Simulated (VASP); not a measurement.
# Si41H26O8 in VASP: a series of runs

The runs below take Si41H26O8 through single point, with revPBE+D3(BJ), PBE+D4.

All numbers are computed with VASP 6.6.1; they aren't measurements. Logs are shortened: lines on timing, memory, paths and dates and some standing lists are left out, and cuts for length are marked.

### 1 The cell of the first run

The cell holds a slab with vacuum, 75 atoms: a = 10.862 Å, b = 10.862 Å, c = 24.070 Å, α = 90.00°, β = 90.00°, γ = 90.00°.

### 2 Single point, revPBE+D3(BJ)

Input file INCAR:

```
SYSTEM = Si41H26O8
PREC = Accurate ; ENCUT = 520
EDIFF = 1E-6 ; ISMEAR = 0
SIGMA = 0.03 ; LREAL = Auto
LASPH = .TRUE. ; NELM = 120
ALGO = Normal ; ISIF = 2
LWAVE = .FALSE. ; LCHARG = .FALSE.
GGA = RE ; IVDW = 12
NBANDS = 162 ; GGA_COMPAT = .FALSE.
NELMDL = -8
```

Input file KPOINTS:

```
regular mesh
0
G
  1 1 1
  0 0 0
```

Input file POSCAR:

```
Si41H26O8
1.0
    7.6805938572      7.6805938572      0.0000000000
   -7.6805938572      7.6805938572      0.0000000000
    0.0000000000      0.0000000000     24.0699000000
Si H O
41 26 8
Direct
    0.7018884100      0.2930048500      0.3595307000
    0.7943866500      0.7030758300      0.3602820000
    0.0452760900      0.9544984800      0.3605728700
    0.2939141500      0.2024098600      0.3601342500
    0.9555575700      0.5464343300      0.3603920100
    0.2017552600      0.7935240900      0.3600047700
    0.4576059100      0.0492877200      0.3605067300
    0.5457527400      0.4544749600      0.3603599900
    0.8713221700      0.3783667000      0.3116990100
    0.8784746800      0.8706616000      0.3109085200
    0.1296717300      0.1189537200      0.3095531400
    0.3781544100      0.3708712100      0.3111385400
    0.1191113700      0.6299405200      0.3085490200
    0.3725561000      0.8788636900      0.3129022800
    0.6192896000      0.1307446300      0.3074629600
    0.6298903300      0.6193148700      0.3096745200
    0.0002839800      0.2499765700      0.2576156100
   -0.0018447900      0.7511295500      0.2495163300
    0.2519706800     -0.0023404100      0.2507771800
    0.4974701400      0.2520546700      0.2492097100
    0.2501970900      0.5001680200      0.2573031100
    0.5000990600      0.7503071400      0.2579992100
    0.7505009000     -0.0000401500      0.2569916700
    0.7510604000      0.4981579000      0.2503073200
    0.8753967900      0.1252704500      0.1993490000
    0.8743957000      0.6244760200      0.1952259000
    0.1253137600      0.8750383600      0.1953866700
    0.3742567400      0.1243034200      0.1952607300
    0.1251306500      0.3750019900      0.1994632500
    0.3753007700      0.6254076100      0.1995661800
    0.6249110800      0.8748036400      0.1994774600
    0.6249540100      0.3752377800      0.1951169900
    0.7500000000      0.2500000000      0.1416250200
    0.7500000000      0.7500000000      0.1416250200
    0.0000000000      0.0000000000      0.1416250200
    0.2500000000      0.2500000000      0.1416250200
    0.0000000000      0.5000000000      0.1416250200
    0.2500000000      0.7500000000      0.1416250200
    0.5000000000      0.0000000000      0.1416250200
    0.5000000000      0.5000000000      0.1416250200
    0.3380571600      0.7606131200      0.4720242500
    0.8266281900      0.3266281900      0.1038641600
    0.6733718100      0.1733718100      0.1038641600
    0.8266281900      0.8266281900      0.1038641600
    0.6733718100      0.6733718100      0.1038641600
    0.0766281900      0.0766281900      0.1038641600
    0.9233718100      0.9233718100      0.1038641600
    0.3266281900      0.3266281900      0.1038641600
    0.1733718100      0.1733718100      0.1038641600
    0.0766281900      0.5766281900      0.1038641600
    0.9233718100      0.4233718100      0.1038641600
    0.3266281900      0.8266281900      0.1038641600
    0.1733718100      0.6733718100      0.1038641600
    0.5766281900      0.0766281900      0.1038641600
    0.4233718100      0.9233718100      0.1038641600
    0.5766281900      0.5766281900      0.1038641600
    0.4233718100      0.4233718100      0.1038641600
    0.7697650700      0.2898268300      0.4494554100
    0.7962175700      0.7884146000      0.4467927400
    0.0557774100      0.0506005100      0.4436118400
    0.3030633900      0.2646935900      0.4503515000
    0.0592781700      0.5551355200      0.4417021800
    0.5730799600      0.0706414800      0.4373089900
    0.5490516700      0.5598740700      0.4414761000
    0.3226313800      0.8792489000      0.5025601400
    0.3261967000      0.6554050100      0.5116140300
    0.4612702700      0.7572283800      0.4444364000
    0.7255735800      0.2364090700      0.4240353500
    0.7447363600      0.7333283300      0.4251174800
    0.0033503900      0.9895541000      0.4259379800
    0.2431569500      0.2288027900      0.4252002900
    0.9929909800      0.5066837900      0.4257264900
    0.2271929600      0.7449639700      0.4250574100
    0.5019241200      0.0219201300      0.4262274100
    0.5053315400      0.4897489400      0.4259830800
```

Potentials or basis: VASP PAW PBE potentials, release 64 (Si, H, O).

Command:

```bash
> cat potpaw_PBE.64/Si/POTCAR potpaw_PBE.64/H/POTCAR potpaw_PBE.64/O/POTCAR > POTCAR
> mpirun -np 1 vasp_gam > vasp.out
```

OUTCAR:

```text
SYSTEM = Si41H26O8
   PREC = Accurate
   ENCUT = 520
   EDIFF = 1E-6
   ISMEAR = 0
   LREAL = Auto
   LASPH = .TRUE.
   NELM = 120
   ISIF = 2
   GGA = RE
   IVDW = 12
   NELMDL = -8
 IVDW          = 12

 ion  position               nearest neighbor table
   1  0.702  0.293  0.360-  68 1.69  15 2.34   9 2.36   8 2.44
   2  0.794  0.703  0.360-  69 1.68  16 2.35  10 2.36   5 2.44
   3  0.045  0.954  0.361-  70 1.68  11 2.35  10 2.35   6 2.44
   4  0.294  0.202  0.360-  71 1.68  11 2.34  12 2.36   7 2.43
   5  0.956  0.546  0.360-  72 1.68  13 2.35   9 2.35   2 2.44
   6  0.202  0.794  0.360-  73 1.68  13 2.34  14 2.36   3 2.44  41 3.10
   7  0.458  0.049  0.361-  74 1.68  15 2.34  14 2.36   4 2.43
   8  0.546  0.454  0.360-  75 1.68  16 2.35  12 2.35   1 2.44
   9  0.871  0.378  0.312-   5 2.35   1 2.36  24 2.36  17 2.37
  10  0.878  0.871  0.311-   3 2.35  18 2.36   2 2.36  23 2.36
  11  0.130  0.119  0.310-   4 2.34  19 2.35   3 2.35  17 2.36
  12  0.378  0.371  0.311-   8 2.35  20 2.36   4 2.36  21 2.36
[... 26 lines left out ...]
  39  0.500  0.000  0.142-  54 1.49  55 1.49  28 2.31  31 2.37
  40  0.500  0.500  0.142-  56 1.49  57 1.49  32 2.31  30 2.37
  41  0.338  0.761  0.472-  65 1.49  66 1.49  67 1.49  73 1.66   6 3.10
  42  0.827  0.327  0.104-  33 1.49
  43  0.673  0.173  0.104-  33 1.49
  44  0.827  0.827  0.104-  34 1.49
  45  0.673  0.673  0.104-  34 1.49
  46  0.077  0.077  0.104-  35 1.49
  47  0.923  0.923  0.104-  35 1.49
[... 18 lines left out ...]
  66  0.326  0.655  0.512-  41 1.49
  67  0.461  0.757  0.444-  41 1.49
  68  0.726  0.236  0.424-  58 0.97   1 1.69
  69  0.745  0.733  0.425-  59 0.97   2 1.68
  70  0.003  0.990  0.426-  60 0.97   3 1.68
  71  0.243  0.229  0.425-  61 0.97   4 1.68
  72  0.993  0.507  0.426-  62 0.97   5 1.68
  73  0.227  0.745  0.425-  41 1.66   6 1.68
  74  0.502  0.022  0.426-  63 0.97   7 1.68
  75  0.505  0.490  0.426-  64 0.97   8 1.68

  LATTYP: Found a simple tetragonal cell.
 ALAT       =    10.8619999999
 C/A-ratio  =     2.2159731173

  Lattice vectors:

 A1 = (   7.6805938572,   7.6805938572,   0.0000000000)
 A2 = (  -7.6805938572,   7.6805938572,   0.0000000000)
 A3 = (   0.0000000000,   0.0000000000,  24.0699000000)

Analysis of symmetry for initial positions (statically):
=====================================================================
 Subroutine PRICEL returns:
 Original cell was already a primitive cell.

 Routine SETGRP: Setting up the symmetry group for a
 simple tetragonal supercell.

 Subroutine GETGRP returns: Found  1 space group operations
 (whereof  1 operations were pure point group operations)
 out of a pool of 16 trial point group operations.

The static configuration has the point symmetry C_1 .

Analysis of symmetry for dynamics (positions and initial velocities):
[... 243 lines left out ...]
   PSTRESS=    0.0 pullay stress
   NELECT =     238.0000    total number of electrons
   NUPDOWN=      -1.0000    fix difference up-down
   EMIN   =  10.00;   EMAX   =-10.00  energy-range for DOS
   EFERMI =   0.00;   METHOD = LEGACY
   ISMEAR =     0;   SIGMA  =   0.03  broadening in eV -4-tet -1-fermi 0-gaus
   EFERMI_NEDOS =   21; number of points for ismear=-14 and -15
   IALGO  =     38    algorithm
   IMIX   =      4    mixing-type and parameters
     AMIX     =   0.40;   BMIX     =  1.00
     AMIX_MAG =   1.60;   BMIX_MAG =  1.00
  volume/ion in A,a.u.               =      37.86       255.52
  Fermi-wavevector in a.u.,A,eV,Ry     =   0.716422  1.353842  6.983342  0.513261
  Thomas-Fermi vector in A             =   1.804839
   LORBIT       =      0    0 simple, 1 ext, 2 COOP (PROOUT), +10 PAW based schemes
   GGA     = RE    functional components
   LHFCALC =     F    Hartree Fock is set to
   AEXX    =    0.0000 exact exchange contribution
   IVDW    =    12    specifies the selected vdW correction
   LEPSILON=     F    determine dielectric tensor
   LRPA    =     F    only Hartree local field effects (RPA)
 non-spin polarized calculation
 Gauss-broadening in eV      SIGMA  =   0.03
  energy-cutoff  :      520.00
  volume of cell :     2839.84
 maximum number of plane-waves:     38237
 NGX is ok and might be reduce to    84
   NGX = 41   NGY = 41   NGZ = 89

 number of electron     238.0000005 magnetization

 Free energy of the ion-electron system (eV)
  ---------------------------------------------------
  ext. energy  EPLUGINS =         0.00000000
  ---------------------------------------------------
  free energy    TOTEN  =      -358.82097078 eV

  energy without entropy =     -358.82097078  energy(sigma->0) =     -358.82097078

 E-fermi :  -1.5801     XC(G=0):  -3.8590

 val. band max:       -1.7619547510   @ k =   0.0000   0.0000   0.0000
 cond. band min:      -0.3677095784   @ k =   0.0000   0.0000   0.0000
 fundamental gap:      1.3942451726
 Fermi energy:        -1.5800641542

 k-point     1 :       0.0000    0.0000    0.0000
  band No.  band energies     occupation
      1     -21.9276      2.00000
      2     -21.8530      2.00000
      3     -21.8448      2.00000
      4     -21.8000      2.00000
      5     -21.7917      2.00000
      6     -21.7721      2.00000
[... 123 lines left out ...]
    130       0.9622      0.00000
    131       1.2493      0.00000
 [bands above 131 left out]

------------------------ aborting loop because EDIFF is reached ----------------------------------------

 Edisp (eV)  -21.72947

 E6    (eV) :    -7.0235

 E8    (eV) :   -14.7060

  FORCE on cell =-STRESS in cart. coord.  units (eV):
  Direction    XX          YY          ZZ          XY          YZ          ZX
  --------------------------------------------------------------------------------------
  -------------------------------------------------------------------------------------
  Total      -7.71985    19.27187    -2.12197    -0.03369     0.35278     0.05313
  in kB      -4.35537    10.87278    -1.19717    -0.01900     0.19903     0.02998
  external pressure =        1.77 kB  Pullay stress =        0.00 kB

 VOLUME and BASIS-vectors are now :
 -----------------------------------------------------------------------------
  energy-cutoff  :      520.00
  volume of cell :     2839.84
      direct lattice vectors                 reciprocal lattice vectors
     7.680593857  7.680593857  0.000000000     0.065099133  0.065099133  0.000000000
    -7.680593857  7.680593857  0.000000000    -0.065099133  0.065099133  0.000000000
     0.000000000  0.000000000 24.069900000     0.000000000  0.000000000  0.041545665

 POSITION                                       TOTAL-FORCE (eV/Angst)
 -----------------------------------------------------------------------------------
      3.14047      7.64137      8.65387        -0.050554      0.003801     -0.169840
      0.70132     11.50140      8.67195         0.048697      0.005664     -0.190110
     -6.98337      7.67886      8.67895         0.066965     -0.013323     -0.190550
      0.70281      3.81206      8.66840         0.050225      0.006988     -0.183998
      3.14231     11.53619      8.67460        -0.066252     -0.007381     -0.206592
     -4.54514      7.64434      8.66528        -0.050536     -0.002921     -0.161201
[... 67 lines left out ...]
      3.68672      4.02343     10.25925         0.032489     -0.017136      0.112125
      0.11968      7.64281     10.25337        -0.026724     -0.052510      0.119781
 -----------------------------------------------------------------------------------
    total drift:                                0.004729     -0.006664     -0.018168

  FREE ENERGIE OF THE ION-ELECTRON SYSTEM (eV)
  ---------------------------------------------------
  free  energy   TOTEN  =      -380.5504393421 eV

  energy  without entropy=     -380.5504393421  energy(sigma->0) =     -380.55043934
```

Run time: 32 min. Hardware: 1 thread of Oxide Virtual Turin-like, shared host; peak memory 2 GiB.

Results:

| Item | Value |
| --- | --- |
| Free energy | -380.5504 eV |
| Largest force | 0.320 eV/Å |
| Band gap on the k mesh | 1.39 eV |
| Dispersion energy per atom | -0.290 eV |

Forces in eV/Å, atoms in the order of the input:
```
Si  -0.051  0.004 -0.170
Si   0.049  0.006 -0.190
Si   0.067 -0.013 -0.191
Si   0.050  0.007 -0.184
Si  -0.066 -0.007 -0.207
Si  -0.051 -0.003 -0.161
Si  -0.046 -0.033 -0.179
Si   0.052 -0.007 -0.186
Si  -0.012 -0.001 -0.052
Si   0.010 -0.002 -0.049
Si   0.010 -0.004 -0.045
Si   0.010 -0.002 -0.051
Si  -0.006  0.001 -0.037
Si  -0.011 -0.004 -0.039
Si  -0.010 -0.002 -0.051
Si   0.010 -0.003 -0.045
Si   0.000  0.000 -0.004
Si   0.002  0.000 -0.009
Si   0.002 -0.001 -0.014
Si  -0.001 -0.001 -0.011
Si   0.000 -0.001  0.004
Si   0.002  0.001 -0.001
Si  -0.003  0.000  0.004
Si  -0.003  0.002 -0.015
Si   0.000 -0.001  0.021
Si   0.001  0.001  0.049
Si  -0.002  0.000  0.050
Si  -0.001 -0.001  0.050
Si  -0.001  0.001  0.019
Si   0.000  0.002  0.021
Si   0.000  0.001  0.018
Si   0.002  0.000  0.053
Si   0.200 -0.025 -0.063
Si  -0.209 -0.082 -0.065
Si  -0.178  0.091 -0.047
Si  -0.205 -0.092 -0.064
Si   0.211  0.018 -0.052
Si   0.212 -0.019 -0.050
Si   0.206  0.018 -0.049
Si  -0.235  0.091 -0.073
Si   0.061  0.094  0.064
H    0.063 -0.299  0.057
H    0.076  0.302  0.051
H   -0.060 -0.297  0.066
H   -0.081  0.304  0.042
H   -0.070 -0.303  0.042
H   -0.055  0.296  0.069
H   -0.050 -0.295  0.069
H   -0.088  0.305  0.039
H    0.068 -0.300  0.054
H    0.071  0.299  0.056
H    0.062 -0.300  0.057
H    0.077  0.301  0.054
H    0.069 -0.300  0.054
H    0.071  0.300  0.056
H   -0.084 -0.304  0.040
H   -0.070  0.296  0.066
H   -0.001  0.060  0.060
H   -0.002  0.044  0.025
H   -0.010  0.053  0.046
H    0.010  0.061  0.059
H    0.011  0.061  0.032
H    0.014  0.043  0.027
H   -0.011  0.048  0.029
H    0.032 -0.024 -0.018
H   -0.014  0.011 -0.014
H   -0.048 -0.035  0.026
O    0.049 -0.045  0.084
O   -0.051 -0.037  0.134
O   -0.046 -0.045  0.118
O   -0.062 -0.060  0.095
O    0.056 -0.053  0.151
O    0.001 -0.045  0.043
O    0.032 -0.017  0.112
O   -0.027 -0.053  0.120
```

Levels at points of the mesh, in eV from the valence-band top:
```csv
k point,band 115,band 116,band 117,band 118,band 119,band 120,band 121,band 122,band 123,band 124
"(0.00, 0.00, 0.00)",-0.38,-0.34,-0.28,-0.08,0.00,1.39,1.92,1.96,2.42,2.43
```

Caveat: the k points lie up to 0.58 Å⁻¹ apart; there is no dipole correction, which matters where the two faces differ; the PAW data sets were made with another functional, which shifts forces and pressure a little.

### 3 Single point, PBE+D4

Input file INCAR:

```
SYSTEM = Si41H26O8
PREC = Accurate ; ENCUT = 520
EDIFF = 1E-6 ; ISMEAR = 0
SIGMA = 0.03 ; LREAL = Auto
LASPH = .True. ; NELM = 120
ALGO = Normal ; ISIF = 2
LWAVE = .False. ; LCHARG = .False.
GGA = PE ; IVDW = 13
NBANDS = 162 ; GGA_COMPAT = .False.
NELMDL = -8
```

Input file KPOINTS:

```
Automatic mesh
0
Gamma
  1 1 1
  0 0 0
```

POSCAR is that of step 2.

Potentials or basis: VASP PAW PBE potentials, release 64 (Si, H, O).

Command:

```bash
> cat potpaw_PBE.64/Si/POTCAR potpaw_PBE.64/H/POTCAR potpaw_PBE.64/O/POTCAR > POTCAR
> mpirun -np 1 vasp_gam > vasp.out
```

It took 28 min on 1 thread of Oxide Virtual Turin-like, shared host; peak memory 1.9 GiB.

The run converged. Its results:

```
Free energy                : -379.3344 eV
Largest force              : 0.291 eV/Å
Band gap on the k mesh     : 1.34 eV
Dispersion energy per atom : -0.155 eV
```

Forces on the atoms (eV/Å):
```
Si   0.026 -0.012 -0.048
Si  -0.026 -0.007 -0.065
Si  -0.001 -0.021 -0.059
Si  -0.027 -0.009 -0.058
Si   0.011 -0.017 -0.072
Si   0.002 -0.019 -0.065
Si   0.020 -0.025 -0.056
Si  -0.017 -0.015 -0.064
Si  -0.001  0.003 -0.030
Si   0.000  0.002 -0.028
Si  -0.003  0.001 -0.022
Si   0.000  0.000 -0.030
Si   0.002  0.006 -0.015
Si  -0.003 -0.007 -0.021
Si   0.001  0.003 -0.027
Si   0.001  0.002 -0.025
Si  -0.001 -0.001 -0.008
Si   0.001 -0.001  0.002
Si   0.002 -0.002 -0.001
Si  -0.002 -0.002 -0.001
Si   0.002 -0.002 -0.003
Si   0.001  0.001 -0.009
Si  -0.001  0.001 -0.003
Si  -0.002  0.001 -0.002
Si   0.000  0.000  0.018
Si   0.001  0.002  0.012
Si  -0.002  0.000  0.013
Si  -0.001 -0.001  0.013
Si  -0.001  0.000  0.016
Si   0.000  0.003  0.017
Si   0.000  0.000  0.015
Si   0.002  0.000  0.015
Si   0.205 -0.025 -0.059
Si  -0.214 -0.082 -0.060
Si  -0.182  0.090 -0.042
Si  -0.209 -0.092 -0.059
Si   0.216  0.018 -0.048
Si   0.217 -0.019 -0.045
Si   0.211  0.018 -0.045
Si  -0.240  0.091 -0.068
Si   0.016  0.028  0.067
H    0.062 -0.270  0.039
H    0.076  0.273  0.034
H   -0.059 -0.268  0.049
H   -0.081  0.276  0.024
H   -0.070 -0.275  0.025
H   -0.054  0.267  0.051
H   -0.049 -0.267  0.051
H   -0.088  0.276  0.022
H    0.068 -0.272  0.037
H    0.070  0.271  0.039
H    0.061 -0.271  0.040
H    0.076  0.272  0.037
H    0.068 -0.272  0.037
H    0.070  0.271  0.039
H   -0.083 -0.276  0.023
H   -0.069  0.268  0.048
H    0.010  0.064  0.100
H   -0.014  0.054  0.067
H   -0.026  0.074  0.089
H    0.000  0.067  0.101
H    0.026  0.081  0.075
H    0.032  0.091  0.072
H   -0.031  0.086  0.075
H    0.034 -0.020 -0.018
H   -0.019  0.015 -0.021
H   -0.018 -0.014  0.018
O   -0.005 -0.056 -0.057
O   -0.001 -0.045 -0.011
O    0.010 -0.056 -0.035
O   -0.008 -0.062 -0.052
O   -0.002 -0.068 -0.005
O    0.007  0.013  0.005
O   -0.017 -0.064 -0.024
O    0.018 -0.073 -0.024
```

Levels at points of the mesh, in eV from the valence-band top:
| k point | band 116 | band 117 | band 118 | band 119 | band 120 | band 121 | band 122 | band 123 |
| --- | --- | --- | --- | --- | --- | --- | --- | --- |
| (0.00, 0.00, 0.00) | -0.35 | -0.29 | -0.08 | 0.00 | 1.34 | 1.87 | 1.91 | 2.38 |

Caveat: the k points lie up to 0.58 Å⁻¹ apart; there is no dipole correction, which matters where the two faces differ.
